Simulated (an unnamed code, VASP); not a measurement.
# ZrO2: VASP beside the unnamed code

```
Zr O
1.0
    -1.97514    2.01545    5.56924
     1.97514   -2.01545    5.56924
     1.97514    2.01545   -5.56924
Zr O
2 4
Cartesian
  0.0000 0.0000 0.0000
  0.0000 2.0155 2.7846
  0.0000 0.0000 8.8977
  0.0000 0.0000 2.2408
  0.0000 2.0155 5.0254
  0.0000 2.0155 0.5438
```

Change from the starting cell: normal strain along x -0.0200, normal strain along z +0.0350.

Alike in both runs: task single point; functional PBE; k mesh 8 × 8 × 8; occupations gaussian, width 0.05 eV; no spin polarisation.

|  | VASP | unnamed code |
| --- | --- | --- |
| version | VASP 6.6.1 | unnamed code |
| potentials or method | VASP PAW PBE potentials, release 64 (Zr_sv, O) | scalar-relativistic, plane waves, PAW |
| plane-wave cutoff (eV) | 600 | 520 |
| valence electrons in the cell | 48 | 48 |

|  | VASP | unnamed code | unnamed code less VASP |
| --- | --- | --- | --- |
| gap on the k mesh at the Fermi level (eV) | 3.96 | 3.97 | +0.006 |
| least direct gap on the mesh (eV) | 4.13 | 4.14 | +0.005 |
| pressure (GPa) | -2.1 | -2.2 | -0.08 |
| traceless stress, the component that is largest in VASP (GPa) | 6.42 | 6.35 | -0.076 |
| rms of the force components (eV/Å) | 0.286 | 0.283 | -0.0030 |

Atom by atom the forces differ by 0.003 eV/Å (rms over components).

Time and hardware:

|  | VASP | unnamed code |
| --- | --- | --- |
| wall time | not given | 22 s |
| run on | 1 core | 2 threads |
| processor | virtual AMD Turin | Intel Xeon at 2.5 GHz (Skylake/Cascade Lake) |
| launch command | `mpirun -np 1 vasp_std > vasp.out` | `dft run input.yaml --threads 2 --pin off --max-ram 4096MiB --backend cpu --events-out ev --progress --plain --runs-dir out` |

Each time is that of a single run on a host shared with other jobs, which can slow it. A run may also have computed things that aren't shown. The unnamed code was a development build. These times show the scale of the cost.
